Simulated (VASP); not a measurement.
# Cs: relaxation of cell and atoms with PBE

Crystal: Cs.

```
Cs
1.0
    -2.75008    2.75008    4.09724
     2.75008   -2.75008    4.09724
     2.75008    2.75008   -4.09724
Cs
1
Cartesian
  0.0000 0.0000 0.0000
```

| Property | Result |
| --- | --- |
| Program | VASP 6.6.1 |
| Task | relaxation of cell and atoms |
| Functional | PBE |
| Potentials or basis | VASP PAW PBE potentials, release 64 (Cs_sv) |
| Cutoff | 600 eV |
| k mesh | 7 × 7 × 7 |
| Occupations | fermi-dirac, width 0.05 eV |
| Spin | no spin polarisation |
| Dipole correction | no |
| Further INCAR settings | ALGO = Fast; EDIFF = 1e-06; IBRION = 2; EDIFFG = -0.01; NSW = 60; ISIF = 3 |

```json
{
 "Relaxed volume": "116.37 Å³/atom",
 "Relaxed cell": "a = 5.485 Å, b = 5.485 Å, c = 5.485 Å, α = 120.18°, β = 120.18°, γ = 89.68°",
 "Space group after relaxing (to 0.1 Å)": "Fm-3m (No. 225)",
 "Energy gained by relaxing": "3.5 meV/atom",
 "Ionic steps": "9",
 "Pressure after relaxing": "0.0 GPa",
 "Band gap on the k mesh": "zero (an odd number of electrons rules out a gap without spin polarisation)"
}
```

The path:
```
step  energy change (eV)  largest force (eV/Å)  pressure (GPa)  volume (Å³)
   1              0.0000                0.0000           -0.11       123.95
   2             -0.0011                0.0000           -0.09       122.38
   3             -0.0029                0.0000           -0.02       117.74
   4             -0.0030                0.0000            0.02       115.57
   5             -0.0030                0.0000            0.00       116.25
   6             -0.0030                0.0000            0.01       116.06
   7             -0.0031                0.0000            0.01       116.10
   8             -0.0033                0.0000            0.01       116.19
   9             -0.0035                0.0000            0.00       116.37
```

Final structure:
```
Cs
1.0
    -2.73495    2.73495    3.88939
     2.73495   -2.73495    3.88939
     2.73495    2.73495   -3.88939
Cs
1
Cartesian
  0.0000 0.0000 0.0000
```

Levels at points of the mesh, in eV from the Fermi level:
| k point | band 3 | band 4 | band 5 | band 6 | band 7 | band 8 |
| --- | --- | --- | --- | --- | --- | --- |
| (0.00, 0.00, 0.00) | -10.64 | -10.64 | -1.70 | 2.40 | 2.41 | 2.41 |

Run time: 4.6 min on 1 thread of Intel(R) Xeon(R) Platinum 8259CL CPU @ 2.50GHz (Skylake/Cascade Lake), with other jobs on the host, peak memory 0.34 GiB.

Caveat: spin-orbit coupling is left out, which moves the levels of the heavy elements.
